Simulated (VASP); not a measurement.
A run of VASP 6.6.1:

The input INCAR:

```
SYSTEM = LaSi3S3
PREC     = Accurate       ! precision mode
ENCUT    = 500            ! plane-wave cutoff, eV
EDIFF    = 1E-6           ! SCF threshold, eV
ISMEAR   = 0              ! smearing method
SIGMA    = 0.2            ! smearing width, eV
LREAL    = .FALSE.        ! projectors in reciprocal space
LASPH    = .TRUE.         ! aspherical terms in the spheres
NELM     = 200            ! most SCF steps
ALGO     = Normal         ! electronic algorithm
ISIF     = 2              ! what is computed and relaxed
LWAVE    = .FALSE.        ! write WAVECAR
LCHARG   = .FALSE.        ! write CHGCAR
GGA      = PE             ! functional
NBANDS   = 30             ! bands
GGA_COMPAT= .FALSE.      
LMAXMIX  = 6              ! l up to which the mixer works
```

The input KPOINTS:

```
Automatic mesh
0
G
  6 6 6
  0 0 0
```

File POSCAR:

```
LaSi3S3
1.0
    4.9961870653      0.0000000000      0.0000000000
    0.0000000000      4.9961870653      0.0000000000
   -2.4980935326     -2.4980935326      5.8107178264
La Si S
1 3 3
Direct
    0.4514286945      0.4514286945      0.9028573890
    0.6313954134      0.1313954134      0.2627908267
    0.1313954134      0.6313954134      0.2627908267
    0.7092367668      0.7092367668      0.4184735335
    0.0968360599      0.0968360599      0.1936721199
    0.3216521960      0.8216521960      0.6433043920
    0.8216521960      0.3216521960      0.6433043920
```

Potentials or basis: VASP PAW PBE potentials, release 64 (La, Si, S).

Launch:

```sh
$ cat potpaw_PBE.64/La/POTCAR potpaw_PBE.64/Si/POTCAR potpaw_PBE.64/S/POTCAR > POTCAR
$ mpirun -np 1 vasp_std > vasp.out
```

Hardware: 1 thread of Intel Xeon 8481C, on a shared host.

Q: How long does it take, and how much memory?

A: Run time: 110 s on 1 thread of Intel Xeon 8481C, with other jobs on the host, peak memory 0.33 GiB. Counts: scf iterations 14, k points 30.
